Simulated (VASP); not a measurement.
Write the native input for VASP 6.6.1 that does the following.

```yaml
Task: single point
Functional: PBE
Potentials_or_basis: VASP PAW PBE potentials, release 64 (Ba_sv, O, Ti_sv)
Cutoff: 600 eV
k_mesh: 4 × 4 × 4
Occupations: gaussian, width 0.1 eV
Spin: no spin polarisation
Dipole_correction: no
Further_INCAR_settings: ALGO = Normal; EDIFF = 1e-06; NBANDS = 28
```

The structure of BaTiO3 lies in POSCAR:

```
BaTiO3
1.0
    4.0194532082      0.0000000000      0.0000000000
    0.0000000000      4.0194532082      0.0000000000
    0.0000000000      0.0000000000      4.0194532082
Ba O Ti
1 3 1
Direct
    0.0000000000      0.0000000000      0.0000000000
    0.5000000000      0.5000000000      0.0000000000
    0.0000000000      0.5000000000      0.5000000000
    0.5000000000      0.0000000000      0.5000000000
    0.5000000000      0.5000000000      0.5000000000
```

One way to write it, as run:

INCAR

```
  ALGO = Normal
  EDIFF = 1E-6
  ENCUT = 600
  GGA = PE
  GGA_COMPAT = F
  ISIF = 2
  ISMEAR = 0
  LASPH = T
  LCHARG = T
  LELF = T
  LREAL = F
  LVHAR = T
  LWAVE = F
  NBANDS = 28
  NELM = 120
  PREC = Accurate
  SIGMA = 0.1
```

KPOINTS

```
k-points
0
Gamma
  4 4 4
```

Potentials or basis: VASP PAW PBE potentials, release 64 (Ba_sv, O, Ti_sv).

The run is started by

```console
$ cat potpaw_PBE.64/Ba_sv/POTCAR potpaw_PBE.64/O/POTCAR potpaw_PBE.64/Ti_sv/POTCAR > POTCAR
$ mpirun -np 1 vasp_std > vasp.out
```

Results of the run:

```yaml
Pressure: 1.6 GPa
Band_gap_on_the_k_mesh: 1.70 eV (least direct gap 1.86 eV)
```

Caveat: spin-orbit coupling is left out, which moves the levels of the heavy elements.

Run time: 35 s on 1 thread of Intel Xeon 8259CL, with other jobs on the host, peak memory 0.19 GiB.
